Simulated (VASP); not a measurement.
# Co2F (Fm-3m) in VASP: notebook

Co2F is run at these levels: PBE; tasks: single point.

All numbers are computed with VASP 6.6.1; they aren't measurements. Logs are shortened: lines on timing, memory, paths and dates and some standing lists are left out, and cuts for length are marked.

## 1. The cell of the first run

The structure is cubic, space group Fm-3m (No. 225). Conventional cell: a = 5.322 Å, b = 5.322 Å, c = 5.322 Å, α = 90.00°, β = 90.00°, γ = 90.00°. Within 3.0 Å of Co (site symmetry -43m) lie 4 F at 2.30 Å and 6 Co at 2.66 Å. Within 3.0 Å of F (site symmetry m-3m) lie 8 Co at 2.30 Å.

## 2. Single point, PBE, collinear spin, ferromagnetic start

INCAR

```
ALGO     = Normal         # electronic algorithm
EDIFF    = 1E-6           # SCF threshold, eV
ENCUT    = 520            # plane-wave cutoff, eV
GGA      = PE             # functional
ISIF     = 2              # what is computed and relaxed
ISMEAR   = 0              # smearing method
ISPIN    = 2              # spin polarisation
LASPH    = True           # aspherical terms in the spheres
LCHARG   = False          # write CHGCAR
LMAXMIX  = 4              # l up to which the mixer works
LORBIT   = 11             # projections on sites
LREAL    = False          # projectors in reciprocal space
LWAVE    = False          # write WAVECAR
MAGMOM   = 2.06 2.06 0.11 # initial moments
NBANDS   = 24             # bands
NELM     = 150            # most SCF steps
PREC     = Accurate       # precision mode
SIGMA    = 0.1            # smearing width, eV
```

KPOINTS

```
k-points
0
Gamma
  6 6 6
```

POSCAR

```
Co2F
1.0
    0.0000000000      2.6612360118      2.6612360118
    2.6612360118      0.0000000000      2.6612360118
    2.6612360118      2.6612360118      0.0000000000
Co F
2 1
Direct
    0.2500000000      0.2500000000      0.2500000000
    0.7500000000      0.7500000000      0.7500000000
    0.0000000000      0.0000000000      0.0000000000
```

Potentials or basis: VASP PAW PBE potentials, release 64 (Co, F).

On the command line:

```bash
$ cat potpaw_PBE.64/Co/POTCAR potpaw_PBE.64/F/POTCAR > POTCAR
$ mpirun -np 1 vasp_std > vasp.out
```

OUTCAR:

```text
EDIFF = 1E-6
   ENCUT = 520
   GGA = PE
   ISIF = 2
   ISMEAR = 0
   ISPIN = 2
   LASPH = True
   LORBIT = 11
   LREAL = False
   NELM = 150
   PREC = Accurate

 ion  position               nearest neighbor table
   1  0.250  0.250  0.250-   3 2.30   3 2.30   3 2.30   3 2.30   2 2.66   2 2.66   2 2.66   2 2.66
                             2 2.66   2 2.66
   2  0.750  0.750  0.750-   3 2.30   3 2.30   3 2.30   3 2.30   1 2.66   1 2.66   1 2.66   1 2.66
                             1 2.66   1 2.66
   3  0.000  0.000  0.000-   2 2.30   2 2.30   2 2.30   1 2.30   2 2.30   1 2.30   1 2.30   1 2.30

  LATTYP: Found a face centered cubic cell.
 ALAT       =     5.3224720236

  Lattice vectors:

 A1 = (   0.0000000000,   2.6612360118,   2.6612360118)
 A2 = (   2.6612360118,   0.0000000000,   2.6612360118)
 A3 = (   2.6612360118,   2.6612360118,   0.0000000000)

Analysis of symmetry for initial positions (statically):
=====================================================================
 Subroutine PRICEL returns:
 Original cell was already a primitive cell.

 Routine SETGRP: Setting up the symmetry group for a
 face centered cubic supercell.

 Subroutine GETGRP returns: Found 48 space group operations
 (whereof 48 operations were pure point group operations)
 out of a pool of 48 trial point group operations.

The static configuration has the point symmetry O_h .

Analysis of symmetry for dynamics (positions and initial velocities):
=====================================================================
 Subroutine PRICEL returns:
 Original cell was already a primitive cell.

 Routine SETGRP: Setting up the symmetry group for a
 face centered cubic supercell.

 Subroutine GETGRP returns: Found 48 space group operations
 (whereof 48 operations were pure point group operations)
 out of a pool of 48 trial point group operations.

The dynamic configuration has the point symmetry O_h .

Analysis of structural, dynamic, and magnetic symmetry:
=====================================================================
 Subroutine PRICEL returns:
 Original cell was already a primitive cell.

 Routine SETGRP: Setting up the symmetry group for a
 face centered cubic supercell.

 Subroutine GETGRP returns: Found 48 space group operations
 (whereof 48 operations were pure point group operations)
 out of a pool of 48 trial point group operations.

The overall configuration has the point symmetry O_h .

 Subroutine INISYM returns: Found 48 space group operations
 (whereof 48 operations are pure point group operations),
 and found     1 'primitive' translations

----------------------------------------------------------------------------------------

                                     Primitive cell

  volume of cell :      37.6947

  direct lattice vectors                    reciprocal lattice vectors
     0.000000000  2.661236012  2.661236012    -0.187882622  0.187882622  0.187882622
     2.661236012  0.000000000  2.661236012     0.187882622 -0.187882622  0.187882622
     2.661236012  2.661236012  0.000000000     0.187882622  0.187882622 -0.187882622

  length of vectors
     3.763556061  3.763556061  3.763556061     0.325422247  0.325422247  0.325422247

  position of ions in fractional coordinates (direct lattice)
     0.250000000  0.250000000  0.250000000
     0.750000000  0.750000000  0.750000000
     0.000000000  0.000000000  0.000000000

  ion indices of the primitive-cell ions
   primitive index   ion index
                 1           1
                 2           2
                 3           3

----------------------------------------------------------------------------------------

 KPOINTS: k-points

Automatic generation of k-mesh.
 Grid dimensions read from file:
 generate k-points for:    6    6    6

 Generating k-lattice:

  Cartesian coordinates                     Fractional coordinates (reciprocal lattice)
    -0.031313770  0.031313770  0.031313770     0.166666667  0.000000000  0.000000000
     0.031313770 -0.031313770  0.031313770     0.000000000  0.166666667  0.000000000
     0.031313770  0.031313770 -0.031313770     0.000000000  0.000000000  0.166666667

  Length of vectors
     0.054237041  0.054237041  0.054237041

  Shift w.r.t. Gamma in fractional coordinates (k-lattice)
     0.000000000  0.000000000  0.000000000

 Subroutine IBZKPT returns following result:
 ===========================================

 Found     16 irreducible k-points:

 Following reciprocal coordinates:
            Coordinates               Weight
  0.000000  0.000000  0.000000      1.000000
  0.166667  0.000000  0.000000      8.000000
  0.333333  0.000000  0.000000      8.000000
  0.500000  0.000000  0.000000      4.000000
  0.166667  0.166667  0.000000      6.000000
  0.333333  0.166667  0.000000     24.000000
[... 8 lines left out ...]
 -0.333333  0.333333  0.166667     24.000000
 -0.333333  0.500000  0.166667     12.000000
   k-points           NKPTS =     16   k-points in BZ     NKDIM =     16   number of bands    NBANDS=     24
   number of dos      NEDOS =    301   number of ions     NIONS =      3
   total plane-waves  NPLWV =  21952
   dimension x,y,z NGX =    28 NGY =   28 NGZ =   28
   dimension x,y,z NGXF=    56 NGYF=   56 NGZF=   56
   ions per type =               2   1
   NGX,Y,Z   is equivalent  to a cutoff of  12.37, 12.37, 12.37 a.u.
   NGXF,Y,Z  is equivalent  to a cutoff of  24.74, 24.74, 24.74 a.u.
 SYSTEM =  unknown system
   PREC   = accura    normal or accurate (medium, high low for compatibility)
   ISTART =      0    job   : 0-new  1-cont  2-samecut
   ICHARG =      2    charge: 1-file 2-atom 10-const
   ISPIN  =      2    spin polarized calculation?
   LNONCOLLINEAR =      F non collinear calculations
   LSORBIT =      F    spin-orbit coupling
   LASPH  =      T    aspherical Exc in radial PAW
   ENCUT  =  520.0 eV  38.22 Ry    6.18 a.u.   7.00  7.00  7.00*2*pi/ulx,y,z
   NELM   =    150;   NELMIN=  2; NELMDL= -5     # of ELM steps
   EDIFF  = 0.1E-05   stopping-criterion for ELM
   LREAL  =      F    real-space projection
[... 7 lines left out ...]
   TEBEG  =    0.0;   TEEND  =   0.0 temperature during run
   PSTRESS=    0.0 pullay stress
   NELECT =      25.0000    total number of electrons
   NUPDOWN=      -1.0000    fix difference up-down
   EMIN   =  10.00;   EMAX   =-10.00  energy-range for DOS
   EFERMI =   0.00;   METHOD = LEGACY
   ISMEAR =     0;   SIGMA  =   0.10  broadening in eV -4-tet -1-fermi 0-gaus
   EFERMI_NEDOS =   21; number of points for ismear=-14 and -15
   IALGO  =     38    algorithm
   IMIX   =      4    mixing-type and parameters
     AMIX     =   0.40;   BMIX     =  1.00
     AMIX_MAG =   1.60;   BMIX_MAG =  1.00
  volume/ion in A,a.u.               =      12.56        84.79
  Fermi-wavevector in a.u.,A,eV,Ry     =   1.427671  2.697907 27.731996  2.038244
  Thomas-Fermi vector in A             =   2.547815
   LORBIT       =     11    0 simple, 1 ext, 2 COOP (PROOUT), +10 PAW based schemes
   GGA     = PE    functional components
   LHFCALC =     F    Hartree Fock is set to
   AEXX    =    0.0000 exact exchange contribution
   IVDW    =     0    specifies the selected vdW correction
   LEPSILON=     F    determine dielectric tensor
   LRPA    =     F    only Hartree local field effects (RPA)
 spin polarized calculation
 Gauss-broadening in eV      SIGMA  =   0.10
  energy-cutoff  :      520.00
  volume of cell :       37.69
 maximum number of plane-waves:      1032
   NGX = 13   NGY = 13   NGZ = 13

 number of electron      25.0000013 magnetization       4.1579416

 Free energy of the ion-electron system (eV)
  ---------------------------------------------------
  ext. energy  EPLUGINS =         0.00000000
  ---------------------------------------------------
  free energy    TOTEN  =       -14.53376814 eV

  energy without entropy =      -14.50694962  energy(sigma->0) =      -14.52035888

 E-fermi :   6.5725     XC(G=0): -11.4769

 val. band max:        6.5660735323   @ k =  -0.3333   0.1667   0.0000
 cond. band min:       6.5836559259   @ k =  -0.3333   0.1667   0.0000
 fundamental gap:      0.0175823935
 Fermi energy:         6.5724819311

 spin component 1

 k-point     1 :       0.0000    0.0000    0.0000
  band No.  band energies     occupation
      1     -18.7619      1.00000
      2      -0.8974      1.00000
      3      -0.8974      1.00000
      4      -0.8974      1.00000
      5       1.7850      1.00000
      6       3.0934      1.00000
[... 16 lines left out ...]
     23      21.9004      0.00000
     24      22.7698      0.00000
[... 381 lines left out ...]
      1     -18.6580      1.00000
      2      -1.4511      1.00000
      3      -0.9570      1.00000
      4      -0.7232      1.00000
      5       3.0519      1.00000
      6       3.5272      1.00000
[... 16 lines left out ...]
     23      25.3558      0.00000
     24      27.0580      0.00000
 Fermi energy:         6.5724819311

 spin component 2

 k-point     1 :       0.0000    0.0000    0.0000
  band No.  band energies     occupation
      1     -18.6188      1.00000
      2      -0.5615      1.00000
      3      -0.5615      1.00000
      4      -0.5615      1.00000
      5       1.9485      1.00000
      6       4.4738      1.00000
[... 16 lines left out ...]
     23      21.6616      0.00000
     24      23.0531      0.00000
[... 382 lines left out ...]
      2      -1.2544      1.00000
      3      -0.7681      1.00000
      4      -0.5468      1.00000
      5       4.5558      1.00000
      6       4.9077      1.00000
[... 16 lines left out ...]
     23      25.9390      0.00000
     24      26.9015      0.00000

------------------------ aborting loop because EDIFF is reached ----------------------------------------

  FORCE on cell =-STRESS in cart. coord.  units (eV):
  Direction    XX          YY          ZZ          XY          YZ          ZX
  --------------------------------------------------------------------------------------
  -------------------------------------------------------------------------------------
  Total       -0.1379352     -0.1379352     -0.1379352      0.0000000      0.0000000     -0.0000000
  in kB       -5.8628059     -5.8628059     -5.8628059      0.0000000      0.0000000     -0.0000000
  external PRESSURE =      -5.8628059 kB  Pullay stress =       0.0000000 kB

 VOLUME and BASIS-vectors are now :
 -----------------------------------------------------------------------------
  energy-cutoff  :      520.00
  volume of cell :       37.69
      direct lattice vectors                 reciprocal lattice vectors
     0.000000000  2.661236012  2.661236012    -0.187882622  0.187882622  0.187882622
     2.661236012  0.000000000  2.661236012     0.187882622 -0.187882622  0.187882622
     2.661236012  2.661236012  0.000000000     0.187882622  0.187882622 -0.187882622

 POSITION                                       TOTAL-FORCE (eV/Angst)
 -----------------------------------------------------------------------------------
      1.33062      1.33062      1.33062        -0.000000     -0.000000     -0.000000
      3.99185      3.99185      3.99185         0.000000      0.000000      0.000000
      0.00000      0.00000      0.00000        -0.000000      0.000000      0.000000
 -----------------------------------------------------------------------------------
    total drift:                                0.000000      0.000000      0.000000

  FREE ENERGIE OF THE ION-ELECTRON SYSTEM (eV)
  ---------------------------------------------------
  free  energy   TOTEN  =       -14.5337681381 eV

  energy  without entropy=      -14.5069496232  energy(sigma->0) =      -14.52035888

 total charge

# of ion       s       p       d       tot
------------------------------------------
    1        0.349   0.224   7.248   7.820
    2        0.349   0.224   7.248   7.820
    3        1.778   4.257   0.000   6.035
--------------------------------------------------
tot          2.476   4.704  14.495  21.676

 magnetization (x)

# of ion       s       p       d       tot
------------------------------------------
    1        0.007  -0.007   2.061   2.062
    2        0.007  -0.007   2.061   2.062
    3       -0.001   0.080   0.000   0.079
--------------------------------------------------
tot          0.013   0.067   4.123   4.203
```

Run time: 15 s. Hardware: 1 thread of AMD EPYC 9R45 (Zen 5), shared host; peak memory 0.15 GiB.

What came out:

* Free energy: -14.5338 eV
* Pressure: -0.6 GPa
* Net moment: 4.16 μB per cell
* Site moments: Co +2.06; F +0.08 μB
* Valence electrons inside the program's atomic spheres: Co 7.82; F 6.04

## 3. Single point, PBE, collinear spin, ferromagnetic start

This run uses another cell than the first one, of 12.49 Å³/atom.

INCAR

```
SYSTEM = Co2F
ALGO = Normal
EDIFF = 1E-7
ENCUT = 520
GGA = PE
ISIF = 2
ISMEAR = 0
ISPIN = 2
LASPH = .TRUE.
LCHARG = .FALSE.
LMAXMIX = 4
LORBIT = 11
LREAL = .FALSE.
LWAVE = .FALSE.
MAGMOM = 2.27 2.27 0
NBANDS = 24
NELM = 150
PREC = Accurate
SIGMA = 0.1
```

KPOINTS

```
k-points
0
G
  16 16 16
  0 0 0
```

POSCAR

```
Co2F
1.0
    0.0000000000      2.6557670811      2.6557670811
    2.6557670811      0.0000000000      2.6557670811
    2.6557670811      2.6557670811      0.0000000000
Co F
2 1
Direct
    0.2500000000      0.2500000000      0.2500000000
    0.7500000000      0.7500000000      0.7500000000
    0.0000000000      0.0000000000      0.0000000000
```

Potentials or basis: VASP PAW PBE potentials, release 64 (Co, F).

On the command line:

```bash
$ cat potpaw_PBE.64/Co/POTCAR potpaw_PBE.64/F/POTCAR > POTCAR
$ mpirun -np 1 vasp_std > vasp.out
```

OUTCAR:

```text
SYSTEM = Co2F
   EDIFF = 1E-7
   ENCUT = 520
   GGA = PE
   ISIF = 2
   ISMEAR = 0
   ISPIN = 2
   LASPH = .TRUE.
   LORBIT = 11
   LREAL = .FALSE.
   NELM = 150
   PREC = Accurate

 ion  position               nearest neighbor table
   1  0.250  0.250  0.250-   3 2.30   3 2.30   3 2.30   3 2.30   2 2.66   2 2.66   2 2.66   2 2.66
                             2 2.66   2 2.66
   2  0.750  0.750  0.750-   3 2.30   3 2.30   3 2.30   3 2.30   1 2.66   1 2.66   1 2.66   1 2.66
                             1 2.66   1 2.66
   3  0.000  0.000  0.000-   2 2.30   2 2.30   2 2.30   1 2.30   1 2.30   1 2.30   2 2.30   1 2.30

  LATTYP: Found a face centered cubic cell.
 ALAT       =     5.3115341622

  Lattice vectors:

 A1 = (   0.0000000000,   2.6557670811,   2.6557670811)
 A2 = (   2.6557670811,   0.0000000000,   2.6557670811)
 A3 = (   2.6557670811,   2.6557670811,   0.0000000000)

Analysis of symmetry for initial positions (statically):
=====================================================================
 Subroutine PRICEL returns:
 Original cell was already a primitive cell.

 Routine SETGRP: Setting up the symmetry group for a
 face centered cubic supercell.

 Subroutine GETGRP returns: Found 48 space group operations
 (whereof 48 operations were pure point group operations)
 out of a pool of 48 trial point group operations.

The static configuration has the point symmetry O_h .

Analysis of symmetry for dynamics (positions and initial velocities):
=====================================================================
 Subroutine PRICEL returns:
 Original cell was already a primitive cell.

 Routine SETGRP: Setting up the symmetry group for a
 face centered cubic supercell.

 Subroutine GETGRP returns: Found 48 space group operations
 (whereof 48 operations were pure point group operations)
 out of a pool of 48 trial point group operations.

The dynamic configuration has the point symmetry O_h .

Analysis of structural, dynamic, and magnetic symmetry:
=====================================================================
 Subroutine PRICEL returns:
 Original cell was already a primitive cell.
[... 157 lines left out ...]

 E-fermi :   6.6646     XC(G=0): -11.5077

 val. band max:        6.6624056304   @ k =   0.4375   0.3750   0.0000
 cond. band min:       6.6680938950   @ k =  -0.4375   0.2500   0.1250
 fundamental gap:      0.0056882646
 Fermi energy:         6.6645689770

 spin component 1

 k-point     1 :       0.0000    0.0000    0.0000
  band No.  band energies     occupation
      1     -18.7363      1.00000
      2      -0.8668      1.00000
      3      -0.8668      1.00000
      4      -0.8668      1.00000
      5       1.8592      1.00000
      6       3.1662      1.00000
[... 637 lines left out ...]
     23      22.5222      0.00000
     24      23.0597      0.00000

 [... further k-points ...]

 spin component 2

 k-point     1 :       0.0000    0.0000    0.0000
  band No.  band energies     occupation
      1     -18.6114      1.00000
      2      -0.5520      1.00000
      3      -0.5520      1.00000
      4      -0.5520      1.00000
      5       1.9926      1.00000
      6       4.5501      1.00000
[... 637 lines left out ...]
     23      22.5371      0.00000
     24      23.3599      0.00000

 [... further k-points ...]

------------------------ aborting loop because EDIFF is reached ----------------------------------------

  FORCE on cell =-STRESS in cart. coord.  units (eV):
  Direction    XX          YY          ZZ          XY          YZ          ZX
  --------------------------------------------------------------------------------------
  -------------------------------------------------------------------------------------
  Total       -0.1145806     -0.1145806     -0.1145806      0.0000000      0.0000000     -0.0000000
  in kB       -4.9002906     -4.9002906     -4.9002906      0.0000000      0.0000000     -0.0000000
  external PRESSURE =      -4.9002906 kB  Pullay stress =       0.0000000 kB

 VOLUME and BASIS-vectors are now :
 -----------------------------------------------------------------------------
  energy-cutoff  :      520.00
  volume of cell :       37.46
      direct lattice vectors                 reciprocal lattice vectors
     0.000000000  2.655767081  2.655767081    -0.188269522  0.188269522  0.188269522
     2.655767081  0.000000000  2.655767081     0.188269522 -0.188269522  0.188269522
     2.655767081  2.655767081  0.000000000     0.188269522  0.188269522 -0.188269522

 POSITION                                       TOTAL-FORCE (eV/Angst)
 -----------------------------------------------------------------------------------
      1.32788      1.32788      1.32788         0.000000      0.000000     -0.000000
      3.98365      3.98365      3.98365        -0.000000     -0.000000      0.000000
      0.00000      0.00000      0.00000         0.000000      0.000000     -0.000000
 -----------------------------------------------------------------------------------
    total drift:                                0.000000      0.000000      0.000000

  FREE ENERGIE OF THE ION-ELECTRON SYSTEM (eV)
  ---------------------------------------------------
  free  energy   TOTEN  =       -14.5501858963 eV

  energy  without entropy=      -14.5290195843  energy(sigma->0) =      -14.53960274

 total charge

# of ion       s       p       d       tot
------------------------------------------
    1        0.346   0.224   7.259   7.829
    2        0.346   0.224   7.259   7.829
    3        1.777   4.258   0.000   6.036
--------------------------------------------------
tot          2.470   4.707  14.518  21.695

 magnetization (x)

# of ion       s       p       d       tot
------------------------------------------
    1        0.001  -0.008   2.044   2.037
    2        0.001  -0.008   2.044   2.037
    3       -0.002   0.071   0.000   0.069
--------------------------------------------------
tot          0.001   0.054   4.088   4.143
```

It took 1.9 min on 1 thread of AMD EPYC 9R45 (Zen 5), shared host; peak memory 0.28 GiB.

Results:

```yaml
Free_energy: -14.5502 eV
Pressure: -0.5 GPa
Net_moment: 4.08 μB per cell
Site_moments: Co +2.04; F +0.07 μB
Valence_electrons_inside_the_program's_atomic_spheres: Co 7.83; F 6.04
```
